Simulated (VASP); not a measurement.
**Al3BSb2: single point with PBE**

The system is Al3BSb2.

```
Al B Sb
1.0
     2.14012   -9.22714    0.00000
     2.14012    9.22714    0.00000
     0.00000    0.00000    3.28565
Al B Sb
3 1 2
Direct
  0.07441 0.92559 0.50000
  0.92559 0.07441 0.50000
  0.50000 0.50000 0.00000
  0.00000 0.00000 0.00000
  0.66613 0.33387 0.50000
  0.33387 0.66613 0.50000
```

```yaml
Program: VASP 6.6.1
Task: single point
Functional: PBE
Potentials_or_basis: VASP PAW PBE potentials, release 64 (Al, B, Sb)
Cutoff: 520 eV
k_mesh: 8 × 8 × 10
Occupations: gaussian, width 0.1 eV
Spin: no spin polarisation
Dipole_correction: no
Further_INCAR_settings: ALGO = Normal; EDIFF = 1e-06; NBANDS = 20
```

```json
{"Pressure": "0.0 GPa", "Largest force": "0.026 eV/Å", "Band gap on the k mesh": "zero (bands 11 and 12 overlap by 4.28 eV)"}
```

Forces in eV/Å, atoms in the order of the input:
```
Al   0.000  0.025  0.000
Al   0.000 -0.025  0.000
Al   0.000  0.000  0.000
B    0.000  0.000  0.000
Sb   0.000 -0.026  0.000
Sb   0.000  0.026  0.000
```

Levels at points of the mesh, in eV from the Fermi level:
```tsv
k point	band 9	band 10	band 11	band 12	band 13	band 14
(0.00, 0.00, 0.00)	-0.59	-0.37	0.35	1.33	2.11	3.35
(0.50, 0.00, 0.00)	-0.63	-0.22	1.99	3.76	3.80	4.17
(0.50, 0.50, 0.00)	-0.98	-0.95	-0.59	1.64	3.22	3.30
(0.00, 0.00, 0.50)	-1.42	-1.25	-0.20	-0.11	1.26	1.42
(0.50, 0.00, 0.50)	-2.89	-2.56	-2.46	-0.76	0.92	1.49
(0.50, 0.50, 0.50)	-2.03	-0.47	0.15	0.32	1.41	1.61
```

Wall time 4.2 min on 1 thread of Intel(R) Xeon(R) 6975P-C (Granite Rapids) (shared host), peak memory 0.54 GiB.

Caveat: spin-orbit coupling is left out, which moves the levels of the heavy elements.
